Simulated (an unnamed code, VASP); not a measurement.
# ZrO2 in VASP and in the unnamed code

```
Zr O
1.0
     0.00000    2.54507    2.54507
     2.54507    0.00000    2.54507
     2.54507    2.54507    0.00000
Zr O
1 2
Direct
  0.00000 0.00000 0.00000
  0.75000 0.75000 0.75000
  0.25000 0.25000 0.25000
```

Alike in both runs: functional r2SCAN; dispersion rVV10; k mesh 9 × 9 × 9; no spin polarisation.

|  | VASP | unnamed code |
| --- | --- | --- |
| version | VASP 6.6.1 | unnamed code |
| potentials or method | VASP PAW PBE potentials, release 64 (Zr_sv, O) | unnamed-code PAW |
| plane-wave cutoff (eV) | 660 | 500 |
| occupations | gaussian, width 0.01 eV | fixed |
| valence electrons in the cell | 24 | 24 |
| task | single point | electron localisation function |

```csv
,VASP,unnamed code,unnamed code less VASP
gap on the k mesh at the Fermi level (eV),3.91,3.92,+0.011
least direct gap on the mesh (eV),4.40,4.41,+0.010
pressure (GPa),-1.6,-1.7,-0.16
```

VASP's potentials were made for PBE, not for r2SCAN.

Noted on the unnamed code's run: odd divisions of the mesh miss points on the zone boundary, where band edges often lie, so the gap on the mesh can be too wide.

How long it took:

|  | VASP | unnamed code |
| --- | --- | --- |
| wall time | not given | 2.4 s |
| run on | 1 core | 2 threads |
| processor | Intel Xeon 8259CL | Arm Neoverse V2 |
| launch command | `mpirun -np 1 vasp_std > vasp.out` | `dft run input.yaml --threads 2 --pin off --max-ram 5120MiB --backend cpu --events-out ev --progress --plain --runs-dir out` |

Each run was timed once on a host shared with other jobs, which can slow it. A run may also have computed things that aren't shown. The unnamed code was a development build. These times show the scale of the cost.
